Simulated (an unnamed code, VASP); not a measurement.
## BaO, level by level in two programs

```
CELL_PARAMETERS angstrom
0.00000 2.75000 2.75000
2.75000 0.00000 2.75000
2.75000 2.75000 0.00000
ATOMIC_POSITIONS crystal
Ba 0.00000 0.00000 0.00000
O 0.50000 0.50000 0.50000
```

Single points on this cell with VASP 6.6.1 and the unnamed code. Each row is one pair of runs. Alike in all rows: spin: off; k mesh: 8 × 8 × 8; VASP's potentials, cutoff: VASP PAW PBE potentials, release 64 (Ba_sv, O), 600 eV; the unnamed code's potentials, cutoff: unnamed-code PAW, 420 eV.

```tsv
level	smearing	gap on the k mesh at the Fermi level (eV), VASP	gap on the k mesh at the Fermi level (eV), the unnamed code	least direct gap on the mesh (eV), VASP	least direct gap on the mesh (eV), the unnamed code	pressure (GPa), VASP	pressure (GPa), the unnamed code
PBE	gaussian, width 0.013 eV	1.90	1.97	1.90	1.97	4.8	3.0
PBE	gaussian, width 0.014 eV	1.90	1.97	1.90	1.97	4.8	3.0
PBE	gaussian, width 0.015 eV	1.90	1.97	1.90	1.97	4.8	3.0
PBE	gaussian, width 0.016 eV	1.90	1.97	1.90	1.97	4.8	3.0
PBE	gaussian, width 0.017 eV	1.90	1.97	1.90	1.97	4.8	3.0
PBE	gaussian, width 0.018 eV	1.90	1.97	1.90	1.97	4.8	3.0
PBE	gaussian, width 0.019 eV	1.90	1.97	1.90	1.97	4.8	3.0
PBE	gaussian, width 0.02 eV	1.90	1.97	1.90	1.97	4.8	3.0
```

Gap on the k mesh at the fermi level (eV): the two programs differ by at most 0.069; least direct gap on the mesh (eV): the two programs differ by at most 0.069; pressure (GPa): the two programs differ by at most 1.79.

Spin-orbit coupling is off throughout.

Wall times: PBE single point in the unnamed code (8 runs), 0.41 to 0.52 s each on 2 threads of Intel Xeon 6975P-C (Granite Rapids). The hosts were shared, and the unnamed code was a development build.
